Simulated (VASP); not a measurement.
Rb: electric field gradients with PBE

Crystal: Rb.

```
CELL_PARAMETERS angstrom
4.65530 0.00000 0.00000
0.00000 4.65530 0.00000
0.00000 0.00000 4.65530
ATOMIC_POSITIONS crystal
Rb 0.00000 0.00000 0.00000
```

This isn't the form of Rb at room conditions, which is bcc.

| Property | Result |
| --- | --- |
| Program | VASP 6.6.1 |
| Task | electric field gradients |
| Functional | PBE |
| Potentials or basis | VASP PAW PBE potentials, release 64 (Rb_sv) |
| Cutoff | 520 eV |
| k mesh | 10 × 10 × 10 |
| Occupations | fermi-dirac, width 0.08 eV |
| Spin | no spin polarisation |
| Dipole correction | no |
| Further INCAR settings | ALGO = Normal; EDIFF = 1e-08; NBANDS = 10 |

| Item | Value |
| --- | --- |
| Pressure | 0.0 GPa |
| Band gap on the k mesh | zero (an odd number of electrons rules out a gap without spin polarisation) |
| Largest electric field gradient by atom | under 0.05 V/Å² on every atom |

Levels at points of the mesh, in eV from the Fermi level:
| k point | band 1 | band 2 | band 3 | band 4 | band 5 | band 6 | band 7 | band 8 | band 9 |
| --- | --- | --- | --- | --- | --- | --- | --- | --- | --- |
| (0.00, 0.00, 0.00) | -29.10 | -13.13 | -13.13 | -13.13 | -1.85 | 2.32 | 2.32 | 5.59 | 5.59 |
| (0.50, 0.00, 0.00) | -29.09 | -13.24 | -13.12 | -13.12 | -0.17 | 0.31 | 2.88 | 4.04 | 4.04 |
| (0.50, 0.50, 0.00) | -29.09 | -13.23 | -13.23 | -13.11 | 0.85 | 1.62 | 2.04 | 2.04 | 4.50 |
| (0.50, 0.50, 0.50) | -29.08 | -13.21 | -13.21 | -13.21 | 1.83 | 1.83 | 1.83 | 3.60 | 3.98 |

Run time: 58 s on 1 thread of Intel Xeon 8259CL, on a shared host, peak memory 0.23 GiB.
